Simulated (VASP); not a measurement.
# Mg5NiS6 (P4/mmm) in VASP: single point with PBE

Aim: the single point of Mg5NiS6 with PBE.

All numbers are computed with VASP 6.6.1; they aren't measurements. Logs are shortened: lines on timing, memory, paths and dates and some standing lists are left out, and cuts for length are marked.

## Step 1: The cell of the first run

Symmetry: P4/mmm, No. 123, tetragonal system. Conventional cell: a = 3.657 Å, b = 3.657 Å, c = 15.349 Å, α = 90.00°, β = 90.00°, γ = 90.00°. Mg (site symmetry 4mm) has 6 S at 2.45 to 2.60 Å within 3.2 Å. Mg (site symmetry 4mm) has 6 S at 2.59 to 2.68 Å within 3.4 Å. Within 3.4 Å of Mg (site symmetry 4/mmm) lie 6 S at 2.59 to 2.63 Å. Ni (site symmetry 4/mmm) has 6 S at 2.35 to 2.59 Å within 3.1 Å. S (site symmetry 4mm) has 6 Mg at 2.59 to 2.63 Å within 3.4 Å. Within 3.4 Å of S (site symmetry 4/mmm) lie 6 Mg at 2.59 to 2.65 Å. Within 3.1 Å of S (site symmetry 4mm) lie 1 Ni at 2.35 Å and 5 Mg at 2.59 to 2.68 Å. S (site symmetry 4/mmm) has 2 Mg at 2.45 Å and 4 Ni at 2.59 Å within 3.2 Å.

## Step 2: Single point, PBE

INCAR

```
ALGO = Normal
EDIFF = 1E-7
ENCUT = 520
GGA = PE
ISIF = 2
ISMEAR = 0
LASPH = T
LCHARG = T
LELF = T
LREAL = F
LVHAR = T
LWAVE = F
NBANDS = 40
NELM = 80
PREC = Accurate
SIGMA = 0.1
```

KPOINTS

```
k-points
0
Gamma
  10 10 4
```

POSCAR

```
Mg5NiS6
1.0
    3.6573029037      0.0000000000      0.0000000000
    0.0000000000      3.6573029037      0.0000000000
    0.0000000000      0.0000000000     15.3485626336
Mg Ni S
5 1 6
Direct
    0.0000000000      0.0000000000      0.6593202642
    0.5000000000      0.5000000000      0.8276610527
    0.0000000000      0.0000000000      0.0000000000
    0.5000000000      0.5000000000      0.1723389473
    0.0000000000      0.0000000000      0.3406797358
    0.5000000000      0.5000000000      0.5000000000
    0.0000000000      0.0000000000      0.8289311433
    0.5000000000      0.5000000000      0.0000000000
    0.0000000000      0.0000000000      0.1710688567
    0.5000000000      0.5000000000      0.3466365563
    0.0000000000      0.0000000000      0.5000000000
    0.5000000000      0.5000000000      0.6533634437
```

Potentials or basis: VASP PAW PBE potentials, release 64 (Mg, Ni, S).

On the command line:

```bash
$ cat potpaw_PBE.64/Mg/POTCAR potpaw_PBE.64/Ni/POTCAR potpaw_PBE.64/S/POTCAR > POTCAR
$ mpirun -np 1 vasp_std > vasp.out
```

OUTCAR:

```text
EDIFF = 1E-7
   ENCUT = 520
   GGA = PE
   ISIF = 2
   ISMEAR = 0
   LASPH = T
   LREAL = F
   NELM = 80
   PREC = Accurate

 ion  position               nearest neighbor table
   1  0.000  0.000  0.659-  11 2.45  12 2.59  12 2.59  12 2.59  12 2.59   7 2.60   2 3.66   2 3.66
                             2 3.66   2 3.66
   2  0.500  0.500  0.828-   7 2.59   7 2.59   7 2.59   7 2.59   8 2.65  12 2.68   1 3.66   1 3.66
                             1 3.66   1 3.66
   3  0.000  0.000  0.000-   8 2.59   8 2.59   8 2.59   8 2.59   9 2.63   7 2.63
   4  0.500  0.500  0.172-   9 2.59   9 2.59   9 2.59   9 2.59   8 2.65  10 2.68   5 3.66   5 3.66
                             5 3.66   5 3.66
   5  0.000  0.000  0.341-  11 2.45  10 2.59  10 2.59  10 2.59  10 2.59   9 2.60   4 3.66   4 3.66
                             4 3.66   4 3.66
   6  0.500  0.500  0.500-  10 2.35  12 2.35  11 2.59  11 2.59  11 2.59  11 2.59
   7  0.000  0.000  0.829-   2 2.59   2 2.59   2 2.59   2 2.59   1 2.60   3 2.63
   8  0.500  0.500  0.000-   3 2.59   3 2.59   3 2.59   3 2.59   4 2.65   2 2.65
   9  0.000  0.000  0.171-   4 2.59   4 2.59   4 2.59   4 2.59   5 2.60   3 2.63
  10  0.500  0.500  0.347-   6 2.35   5 2.59   5 2.59   5 2.59   5 2.59   4 2.68
  11  0.000  0.000  0.500-   1 2.45   5 2.45   6 2.59   6 2.59   6 2.59   6 2.59
  12  0.500  0.500  0.653-   6 2.35   1 2.59   1 2.59   1 2.59   1 2.59   2 2.68

  LATTYP: Found a simple tetragonal cell.
 ALAT       =     3.6573029037
 C/A-ratio  =     4.1966889366

  Lattice vectors:

 A1 = (   3.6573029037,   0.0000000000,   0.0000000000)
 A2 = (   0.0000000000,   3.6573029037,   0.0000000000)
 A3 = (   0.0000000000,   0.0000000000,  15.3485626336)

Analysis of symmetry for initial positions (statically):
=====================================================================
 Subroutine PRICEL returns:
 Original cell was already a primitive cell.

 Routine SETGRP: Setting up the symmetry group for a
 simple tetragonal supercell.

 Subroutine GETGRP returns: Found 16 space group operations
 (whereof 16 operations were pure point group operations)
 out of a pool of 16 trial point group operations.

The static configuration has the point symmetry D_4h.

Analysis of symmetry for dynamics (positions and initial velocities):
=====================================================================
 Subroutine PRICEL returns:
 Original cell was already a primitive cell.

 Routine SETGRP: Setting up the symmetry group for a
 simple tetragonal supercell.

 Subroutine GETGRP returns: Found 16 space group operations
 (whereof 16 operations were pure point group operations)
 out of a pool of 16 trial point group operations.

The dynamic configuration has the point symmetry D_4h.

 Subroutine INISYM returns: Found 16 space group operations
 (whereof 16 operations are pure point group operations),
 and found     1 'primitive' translations

----------------------------------------------------------------------------------------

                                     Primitive cell

  volume of cell :     205.3003

  direct lattice vectors                    reciprocal lattice vectors
     3.657302904  0.000000000  0.000000000     0.273425534  0.000000000  0.000000000
     0.000000000  3.657302904  0.000000000     0.000000000  0.273425534  0.000000000
     0.000000000  0.000000000 15.348562634     0.000000000  0.000000000  0.065152681

  length of vectors
     3.657302904  3.657302904 15.348562634     0.273425534  0.273425534  0.065152681

  position of ions in fractional coordinates (direct lattice)
     0.000000000  0.000000000  0.659320264
     0.500000000  0.500000000  0.827661053
     0.000000000  0.000000000  0.000000000
     0.500000000  0.500000000  0.172338947
     0.000000000  0.000000000  0.340679736
     0.500000000  0.500000000  0.500000000
     0.000000000  0.000000000  0.828931143
     0.500000000  0.500000000  0.000000000
     0.000000000  0.000000000  0.171068857
     0.500000000  0.500000000  0.346636556
     0.000000000  0.000000000  0.500000000
     0.500000000  0.500000000  0.653363444

  ion indices of the primitive-cell ions
   primitive index   ion index
                 1           1
                 2           2
                 3           3
                 4           4
                 5           5
                 6           6
                 7           7
                 8           8
                 9           9
                10          10
                11          11
                12          12

----------------------------------------------------------------------------------------

 KPOINTS: k-points

Automatic generation of k-mesh.
 Grid dimensions read from file:
 generate k-points for:   10   10    4

 Generating k-lattice:

  Cartesian coordinates                     Fractional coordinates (reciprocal lattice)
     0.027342553  0.000000000  0.000000000     0.100000000  0.000000000  0.000000000
     0.000000000  0.027342553  0.000000000     0.000000000  0.100000000  0.000000000
     0.000000000  0.000000000  0.016288170     0.000000000  0.000000000  0.250000000

  Length of vectors
     0.027342553  0.027342553  0.016288170

  Shift w.r.t. Gamma in fractional coordinates (k-lattice)
     0.000000000  0.000000000  0.000000000

 Subroutine IBZKPT returns following result:
 ===========================================

 Found     63 irreducible k-points:

 Following reciprocal coordinates:
            Coordinates               Weight
  0.000000  0.000000  0.000000      1.000000
  0.100000  0.000000  0.000000      4.000000
  0.200000  0.000000  0.000000      4.000000
  0.300000  0.000000  0.000000      4.000000
  0.400000  0.000000  0.000000      4.000000
  0.500000  0.000000  0.000000      2.000000
[... 16 lines left out ...]
  0.100000  0.000000  0.250000      8.000000
  0.200000  0.000000  0.250000      8.000000
 [... further k-points ...]
   k-points           NKPTS =     63   k-points in BZ     NKDIM =     63   number of bands    NBANDS=     40
   number of dos      NEDOS =    301   number of ions     NIONS =     12
   total plane-waves  NPLWV =  94080
   dimension x,y,z NGX =    28 NGY =   28 NGZ =  120
   dimension x,y,z NGXF=    56 NGYF=   56 NGZF=  240
   ions per type =               5   1   6
   NGX,Y,Z   is equivalent  to a cutoff of  12.73, 12.73, 13.00 a.u.
   NGXF,Y,Z  is equivalent  to a cutoff of  25.46, 25.46, 26.00 a.u.
 SYSTEM =  unknown system
   PREC   = accura    normal or accurate (medium, high low for compatibility)
   ISTART =      0    job   : 0-new  1-cont  2-samecut
   ICHARG =      2    charge: 1-file 2-atom 10-const
   ISPIN  =      1    spin polarized calculation?
   LNONCOLLINEAR =      F non collinear calculations
   LSORBIT =      F    spin-orbit coupling
   LASPH  =      T    aspherical Exc in radial PAW
   ENCUT  =  520.0 eV  38.22 Ry    6.18 a.u.   6.80  6.80 28.54*2*pi/ulx,y,z
   NELM   =     80;   NELMIN=  2; NELMDL= -5     # of ELM steps
   EDIFF  = 0.1E-06   stopping-criterion for ELM
   LREAL  =      F    real-space projection
   EDIFFG = 0.1E-05   stopping-criterion for IOM
   NSW    =      0    number of steps for IOM
   IBRION =     -1    ionic relax: 0-MD 1-quasi-New 2-CG
   NFREE  =      0    steps in history (QN), initial steepest desc. (CG)
   ISIF   =      2    stress and relaxation
   ISYM   =      2    0-nonsym 1-usesym 2-fastsym
   POTIM  = 0.5000    time-step for ionic-motion
   TEBEG  =    0.0;   TEEND  =   0.0 temperature during run
   PSTRESS=    0.0 pullay stress
   NELECT =      56.0000    total number of electrons
   NUPDOWN=      -1.0000    fix difference up-down
   EMIN   =  10.00;   EMAX   =-10.00  energy-range for DOS
   EFERMI =   0.00;   METHOD = LEGACY
   ISMEAR =     0;   SIGMA  =   0.10  broadening in eV -4-tet -1-fermi 0-gaus
   EFERMI_NEDOS =   21; number of points for ismear=-14 and -15
   IALGO  =     38    algorithm
   IMIX   =      4    mixing-type and parameters
     AMIX     =   0.40;   BMIX     =  1.00
     AMIX_MAG =   1.60;   BMIX_MAG =  1.00
  volume/ion in A,a.u.               =      17.11       115.45
  Fermi-wavevector in a.u.,A,eV,Ry     =   1.061714  2.006349 15.336993  1.127237
  Thomas-Fermi vector in A             =   2.197140
   LORBIT       =      0    0 simple, 1 ext, 2 COOP (PROOUT), +10 PAW based schemes
   GGA     = PE    functional components
   LHFCALC =     F    Hartree Fock is set to
   AEXX    =    0.0000 exact exchange contribution
   IVDW    =     0    specifies the selected vdW correction
   LEPSILON=     F    determine dielectric tensor
   LRPA    =     F    only Hartree local field effects (RPA)
 non-spin polarized calculation
 Gauss-broadening in eV      SIGMA  =   0.10
  energy-cutoff  :      520.00
  volume of cell :      205.30
 maximum number of plane-waves:      5588
 NGX is ok and might be reduce to    28
   NGX = 13   NGY = 13   NGZ = 57

 number of electron      56.0000011 magnetization

 Free energy of the ion-electron system (eV)
  ---------------------------------------------------
  ext. energy  EPLUGINS =         0.00000000
  ---------------------------------------------------
  free energy    TOTEN  =       -51.97278032 eV

  energy without entropy =      -51.96167903  energy(sigma->0) =      -51.96722967

 E-fermi :   5.5189     XC(G=0):  -9.9350

 val. band max:        5.4943414540   @ k =   0.4000   0.3000   0.0000
 cond. band min:       5.5297817477   @ k =   0.1000   0.1000   0.0000
 fundamental gap:      0.0354402937
 Fermi energy:         5.5189243946

 k-point     1 :       0.0000    0.0000    0.0000
  band No.  band energies     occupation
      1      -8.7875      2.00000
      2      -8.4124      2.00000
      3      -8.4060      2.00000
      4      -7.6070      2.00000
      5      -7.5326      2.00000
      6      -6.8568      2.00000
[... 32 lines left out ...]
     39      10.5564      0.00000
[... 988 lines left out ...]
     39      11.2709      0.00000
     40      11.5772      0.00000

 [... further k-points ...]

------------------------ aborting loop because EDIFF is reached ----------------------------------------

  FORCE on cell =-STRESS in cart. coord.  units (eV):
  Direction    XX          YY          ZZ          XY          YZ          ZX
  --------------------------------------------------------------------------------------
  -------------------------------------------------------------------------------------
  Total       -0.3202397     -0.3202397     -0.2703940      0.0000000      0.0000000      0.0000000
  in kB       -2.4991724     -2.4991724     -2.1101731      0.0000000      0.0000000      0.0000000
  external PRESSURE =      -2.3695060 kB  Pullay stress =       0.0000000 kB

 VOLUME and BASIS-vectors are now :
 -----------------------------------------------------------------------------
  energy-cutoff  :      520.00
  volume of cell :      205.30
      direct lattice vectors                 reciprocal lattice vectors
     3.657302904  0.000000000  0.000000000     0.273425534  0.000000000  0.000000000
     0.000000000  3.657302904  0.000000000     0.000000000  0.273425534  0.000000000
     0.000000000  0.000000000 15.348562634     0.000000000  0.000000000  0.065152681

 POSITION                                       TOTAL-FORCE (eV/Angst)
 -----------------------------------------------------------------------------------
      0.00000      0.00000     10.11962         0.000000      0.000000      0.001587
      1.82865      1.82865     12.70341         0.000000      0.000000     -0.002118
      0.00000      0.00000      0.00000         0.000000      0.000000     -0.000000
      1.82865      1.82865      2.64516         0.000000      0.000000      0.002118
      0.00000      0.00000      5.22894         0.000000      0.000000     -0.001587
      1.82865      1.82865      7.67428         0.000000      0.000000     -0.000000
      0.00000      0.00000     12.72290        -0.000000      0.000000     -0.001624
      1.82865      1.82865      0.00000         0.000000      0.000000     -0.000000
      0.00000      0.00000      2.62566         0.000000      0.000000      0.001624
      1.82865      1.82865      5.32037        -0.000000     -0.000000     -0.027341
      0.00000      0.00000      7.67428         0.000000      0.000000     -0.000000
      1.82865      1.82865     10.02819         0.000000     -0.000000      0.027341
 -----------------------------------------------------------------------------------
    total drift:                                0.000000      0.000000      0.000000

  FREE ENERGIE OF THE ION-ELECTRON SYSTEM (eV)
  ---------------------------------------------------
  free  energy   TOTEN  =       -51.9727803197 eV

  energy  without entropy=      -51.9616790271  energy(sigma->0) =      -51.96722967
```

Run time: 6.6 min. Hardware: 1 thread of Intel Xeon 6975P-C (Granite Rapids), shared host; peak memory 0.58 GiB.

Results:

- Free energy: -51.9728 eV
- Pressure: -0.2 GPa
- Largest force: 0.027 eV/Å
- Band gap on the k mesh: zero (bands 28 and 29 overlap by 1.38 eV)

Forces in eV/Å, atoms in the order of the input:
```
Mg   0.000  0.000  0.002
Mg   0.000  0.000 -0.002
Mg   0.000  0.000  0.000
Mg   0.000  0.000  0.002
Mg   0.000  0.000 -0.002
Ni   0.000  0.000  0.000
S    0.000  0.000 -0.002
S    0.000  0.000  0.000
S    0.000  0.000  0.002
S    0.000  0.000 -0.027
S    0.000  0.000  0.000
S    0.000  0.000  0.027
```

Caveat: the run has no spin polarisation. With open d or f shells a metallic result of PBE can be an artefact of self-interaction; +U or a hybrid may open a gap.

The gap in the log of VASP goes by the Fermi energy; the results here count the filled bands.